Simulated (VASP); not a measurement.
# Hf4H3 (Pm-3m) in VASP: notebook

Hf4H3 is run at these levels: PBE; tasks: relaxation of cell and atoms, single point.

Everything below comes from runs of VASP 6.6.1. Logs are shortened: lines on timing, memory, paths and dates and some standing lists are left out, and cuts for length are marked.

## 1. The cell of the first run

The structure is cubic, space group Pm-3m (No. 221). Conventional cell: a = 4.996 Å, b = 4.996 Å, c = 4.996 Å, α = 90.00°, β = 90.00°, γ = 90.00°. Within 3.3 Å of Hf (site symmetry 4/mmm) lie 2 Hf at 2.50 Å and 4 H at 2.50 Å. Within 3.3 Å of Hf (site symmetry m-3m) lie 6 Hf at 2.50 Å. Within 3.3 Å of H (site symmetry 4/mmm) lie 4 Hf at 2.50 Å.

The cell was generated, and may not be a known phase.

## 2. Relaxation of cell and atoms, PBE

File INCAR:

```
PREC     = Accurate       # precision mode
ENCUT    = 500            # plane-wave cutoff, eV
EDIFF    = 1E-7           # SCF threshold, eV
ISMEAR   = 0              # smearing method
SIGMA    = 0.2            # smearing width, eV
LREAL    = F              # projectors in reciprocal space
LASPH    = T              # aspherical terms in the spheres
NELM     = 120            # most SCF steps
ALGO     = Normal         # electronic algorithm
ISIF     = 3              # what is computed and relaxed
LWAVE    = F              # write WAVECAR
LCHARG   = F              # write CHGCAR
GGA      = PE             # functional
IBRION   = 2              # ionic algorithm
NSW      = 36             # ionic steps
EDIFFG   = -0.08          # ionic threshold
GGA_COMPAT= F            
NELMIN   = 4
```

File KPOINTS:

```
regular mesh
0
Gamma
  3 3 3
```

File POSCAR:

```
Hf4H3
1.0
    4.9957066500      0.0000000000      0.0000000000
    0.0000000000      4.9957066500      0.0000000000
    0.0000000000      0.0000000000      4.9957066500
Hf H
4 3
Direct
    0.5000000000      0.0000000000      0.0000000000
    0.0000000000      0.5000000000      0.0000000000
    0.0000000000      0.0000000000      0.5000000000
    0.0000000000      0.0000000000      0.0000000000
    0.0000000000      0.5000000000      0.5000000000
    0.5000000000      0.0000000000      0.5000000000
    0.5000000000      0.5000000000      0.0000000000
```

Potentials or basis: VASP PAW PBE potentials, release 64 (Hf_pv, H).

Run with:

```sh
> cat potpaw_PBE.64/Hf_pv/POTCAR potpaw_PBE.64/H/POTCAR > POTCAR
> mpirun -np 1 vasp_std > vasp.out
```

OUTCAR:

```text
PREC = Accurate
   ENCUT = 500
   EDIFF = 1E-7
   ISMEAR = 0
   LREAL = F
   LASPH = T
   NELM = 120
   ISIF = 3
   GGA = PE
   IBRION = 2
   NSW = 36
   EDIFFG = -0.08
   NELMIN = 4

 ion  position               nearest neighbor table
   1  0.500  0.000  0.000-   4 2.50   4 2.50   2 3.53   3 3.53   2 3.53   2 3.53   3 3.53   3 3.53
                             3 3.53   2 3.53
   2  0.000  0.500  0.000-   4 2.50   4 2.50   1 3.53   3 3.53   1 3.53   3 3.53   3 3.53   3 3.53
                             1 3.53   1 3.53
   3  0.000  0.000  0.500-   4 2.50   4 2.50   1 3.53   1 3.53   2 3.53   2 3.53   2 3.53   2 3.53
                             1 3.53   1 3.53
   4  0.000  0.000  0.000-   1 2.50   2 2.50   3 2.50   3 2.50   2 2.50   1 2.50
   5  0.000  0.500  0.500-
   6  0.500  0.000  0.500-
   7  0.500  0.500  0.000-

  LATTYP: Found a simple cubic cell.
 ALAT       =     4.9957066500

  Lattice vectors:

 A1 = (   4.9957066500,   0.0000000000,   0.0000000000)
 A2 = (   0.0000000000,   4.9957066500,   0.0000000000)
 A3 = (   0.0000000000,   0.0000000000,   4.9957066500)

Analysis of symmetry for initial positions (statically):
=====================================================================
 Subroutine PRICEL returns:
 Original cell was already a primitive cell.

 Routine SETGRP: Setting up the symmetry group for a
 simple cubic supercell.

 Subroutine GETGRP returns: Found 48 space group operations
 (whereof 48 operations were pure point group operations)
 out of a pool of 48 trial point group operations.

The static configuration has the point symmetry O_h .

Analysis of symmetry for dynamics (positions and initial velocities):
=====================================================================
 Subroutine PRICEL returns:
 Original cell was already a primitive cell.

 Routine SETGRP: Setting up the symmetry group for a
 simple cubic supercell.

 Subroutine GETGRP returns: Found 48 space group operations
 (whereof 48 operations were pure point group operations)
 out of a pool of 48 trial point group operations.

The dynamic configuration has the point symmetry O_h .

 Subroutine INISYM returns: Found 48 space group operations
 (whereof 48 operations are pure point group operations),
 and found     1 'primitive' translations

----------------------------------------------------------------------------------------

                                     Primitive cell

  volume of cell :     124.6783

  direct lattice vectors                    reciprocal lattice vectors
     4.995706650  0.000000000  0.000000000     0.200171882  0.000000000  0.000000000
     0.000000000  4.995706650  0.000000000     0.000000000  0.200171882  0.000000000
     0.000000000  0.000000000  4.995706650     0.000000000  0.000000000  0.200171882

  length of vectors
     4.995706650  4.995706650  4.995706650     0.200171882  0.200171882  0.200171882

  position of ions in fractional coordinates (direct lattice)
     0.500000000  0.000000000  0.000000000
     0.000000000  0.500000000  0.000000000
     0.000000000  0.000000000  0.500000000
     0.000000000  0.000000000  0.000000000
     0.000000000  0.500000000  0.500000000
     0.500000000  0.000000000  0.500000000
     0.500000000  0.500000000  0.000000000

  ion indices of the primitive-cell ions
   primitive index   ion index
                 1           1
                 2           2
                 3           3
                 4           4
                 5           5
                 6           6
                 7           7

----------------------------------------------------------------------------------------

 KPOINTS: regular mesh

Automatic generation of k-mesh.
 Grid dimensions read from file:
 generate k-points for:    3    3    3

 Generating k-lattice:

  Cartesian coordinates                     Fractional coordinates (reciprocal lattice)
     0.066723961  0.000000000  0.000000000     0.333333333  0.000000000  0.000000000
     0.000000000  0.066723961  0.000000000     0.000000000  0.333333333  0.000000000
     0.000000000  0.000000000  0.066723961     0.000000000  0.000000000  0.333333333

  Length of vectors
     0.066723961  0.066723961  0.066723961

  Shift w.r.t. Gamma in fractional coordinates (k-lattice)
     0.000000000  0.000000000  0.000000000

 Subroutine IBZKPT returns following result:
 ===========================================

 Found      4 irreducible k-points:

 Following reciprocal coordinates:
            Coordinates               Weight
  0.000000  0.000000  0.000000      1.000000
  0.333333  0.000000  0.000000      6.000000
  0.333333  0.333333  0.000000     12.000000
  0.333333  0.333333  0.333333      8.000000
   k-points           NKPTS =      4   k-points in BZ     NKDIM =      4   number of bands    NBANDS=     25
   number of dos      NEDOS =    301   number of ions     NIONS =      7
   total plane-waves  NPLWV =  46656
   dimension x,y,z NGX =    36 NGY =   36 NGZ =   36
   dimension x,y,z NGXF=    72 NGYF=   72 NGZF=   72
   ions per type =               4   3
   NGX,Y,Z   is equivalent  to a cutoff of  11.98, 11.98, 11.98 a.u.
   NGXF,Y,Z  is equivalent  to a cutoff of  23.96, 23.96, 23.96 a.u.
 SYSTEM =  unknown system
   PREC   = accura    normal or accurate (medium, high low for compatibility)
   ISTART =      0    job   : 0-new  1-cont  2-samecut
   ICHARG =      2    charge: 1-file 2-atom 10-const
   ISPIN  =      1    spin polarized calculation?
   LNONCOLLINEAR =      F non collinear calculations
   LSORBIT =      F    spin-orbit coupling
   LASPH  =      T    aspherical Exc in radial PAW
   ENCUT  =  500.0 eV  36.75 Ry    6.06 a.u.   9.11  9.11  9.11*2*pi/ulx,y,z
   NELM   =    120;   NELMIN=  4; NELMDL= -5     # of ELM steps
   EDIFF  = 0.1E-06   stopping-criterion for ELM
   LREAL  =      F    real-space projection
   EDIFFG = -.8E-01   stopping-criterion for IOM
   NSW    =     36    number of steps for IOM
   IBRION =      2    ionic relax: 0-MD 1-quasi-New 2-CG
   NFREE  =      1    steps in history (QN), initial steepest desc. (CG)
   ISIF   =      3    stress and relaxation
   ISYM   =      2    0-nonsym 1-usesym 2-fastsym
   POTIM  = 0.5000    time-step for ionic-motion
   TEBEG  =    0.0;   TEEND  =   0.0 temperature during run
   PSTRESS=    0.0 pullay stress
   NELECT =      43.0000    total number of electrons
   NUPDOWN=      -1.0000    fix difference up-down
   EMIN   =  10.00;   EMAX   =-10.00  energy-range for DOS
   EFERMI =   0.00;   METHOD = LEGACY
   ISMEAR =     0;   SIGMA  =   0.20  broadening in eV -4-tet -1-fermi 0-gaus
   EFERMI_NEDOS =   21; number of points for ismear=-14 and -15
   IALGO  =     38    algorithm
   IMIX   =      4    mixing-type and parameters
     AMIX     =   0.40;   BMIX     =  1.00
     AMIX_MAG =   1.60;   BMIX_MAG =  1.00
  volume/ion in A,a.u.               =      17.81       120.20
  Fermi-wavevector in a.u.,A,eV,Ry     =   1.148067  2.169533 17.933278  1.318059
  Thomas-Fermi vector in A             =   2.284744
   LORBIT       =      0    0 simple, 1 ext, 2 COOP (PROOUT), +10 PAW based schemes
   GGA     = PE    functional components
   LHFCALC =     F    Hartree Fock is set to
   AEXX    =    0.0000 exact exchange contribution
   IVDW    =     0    specifies the selected vdW correction
   LEPSILON=     F    determine dielectric tensor
   LRPA    =     F    only Hartree local field effects (RPA)
 conjugate gradient relaxation of ions
 non-spin polarized calculation
 Gauss-broadening in eV      SIGMA  =   0.20
  energy-cutoff  :      500.00
  volume of cell :      124.68
 maximum number of plane-waves:      3171
   NGX = 19   NGY = 19   NGZ = 19

--------------------------------------- Ionic step        1  -------------------------------------------

 number of electron      42.9999981 magnetization

 Free energy of the ion-electron system (eV)
  ---------------------------------------------------
  ext. energy  EPLUGINS =         0.00000000
  ---------------------------------------------------
  free energy    TOTEN  =       -43.14459218 eV

  energy without entropy =      -43.06682370  energy(sigma->0) =      -43.10570794

------------------------ aborting loop because EDIFF is reached ----------------------------------------

  FORCE on cell =-STRESS in cart. coord.  units (eV):
  Direction    XX          YY          ZZ          XY          YZ          ZX
  --------------------------------------------------------------------------------------
  -------------------------------------------------------------------------------------
  Total        4.4329051      4.4329051      4.4329051      0.0000000      0.0000000     -0.0000000
  in kB       56.9650170     56.9650170     56.9650170      0.0000000      0.0000000     -0.0000000
  external PRESSURE =      56.9650170 kB  Pullay stress =       0.0000000 kB
[... 67 lines left out ...]
  energy  without entropy=      -43.2112280546  energy(sigma->0) =      -43.25036665

--------------------------------------- Ionic step        3  -------------------------------------------

 number of electron      43.0000016 magnetization

 Free energy of the ion-electron system (eV)
  ---------------------------------------------------
  ext. energy  EPLUGINS =         0.00000000
  ---------------------------------------------------
  free energy    TOTEN  =       -43.29951119 eV

  energy without entropy =      -43.22133051  energy(sigma->0) =      -43.26042085

 E-fermi :   2.4415     XC(G=0):  -9.4098

 val. band max:        1.9769786412   @ k =   0.3333   0.0000   0.0000
 cond. band min:       2.5178290282   @ k =   0.3333   0.3333   0.0000
 fundamental gap:      0.5408503871
 Fermi energy:         2.4415244579

 k-point     1 :       0.0000    0.0000    0.0000
  band No.  band energies     occupation
      1     -29.4852      2.00000
      2     -29.4852      2.00000
      3     -29.4852      2.00000
      4     -28.9037      2.00000
      5     -28.9037      2.00000
      6     -28.9037      2.00000
[... 135 lines left out ...]
  FREE ENERGIE OF THE ION-ELECTRON SYSTEM (eV)
  ---------------------------------------------------
  free  energy   TOTEN  =       -43.2995111890 eV

  energy  without entropy=      -43.2213305067  energy(sigma->0) =      -43.26042085

 reached required accuracy - stopping structural energy minimisation
```

It took 50 s on 1 thread of Intel Xeon (Emerald Rapids), shared host; peak memory 0.21 GiB.

What came out:

```yaml
Free_energy: -43.2995 eV
Relaxed_volume: 19.13 Å³/atom
Relaxed_cell: a = 5.116 Å, b = 5.116 Å, c = 5.116 Å, α = 90.00°, β = 90.00°, γ = 90.00°
Space_group_after_relaxing_to_0.1_Å: Pm-3m (No. 221)
Energy_gained_by_relaxing: 22.1 meV/atom
Ionic_steps: 3
Pressure_after_relaxing: 0.0 GPa
Band_gap_on_the_k_mesh: zero (an odd number of electrons rules out a gap without spin polarisation)
```

The path:
| step | energy change (eV) | largest force (eV/Å) | pressure (GPa) | volume (Å³) |
| --- | --- | --- | --- | --- |
| 1 | 0.0000 | 0.0000 | 5.70 | 124.68 |
| 2 | -0.1449 | 0.0000 | -1.25 | 136.46 |
| 3 | -0.1549 | 0.0000 | 0.02 | 133.90 |

Final structure:
```
CELL_PARAMETERS angstrom
5.11592 0.00000 0.00000
0.00000 5.11592 0.00000
0.00000 0.00000 5.11592
ATOMIC_POSITIONS crystal
Hf 0.50000 0.00000 0.00000
Hf 0.00000 0.50000 0.00000
Hf 0.00000 0.00000 0.50000
Hf 0.00000 0.00000 0.00000
H 0.00000 0.50000 0.50000
H 0.50000 0.00000 0.50000
H 0.50000 0.50000 0.00000
```

Caveat: the k points lie up to 0.41 Å⁻¹ apart in the final cell, too coarse for converged energies and pressures of a metal; spin-orbit coupling is left out, which moves the levels of the heavy elements; an odd number of electrons without spin polarisation forces a metal; a magnetic or distorted state may lie lower.

(Continued in part 2 of 2.)

The gap in the log of VASP goes by the Fermi energy; the results here count the filled bands.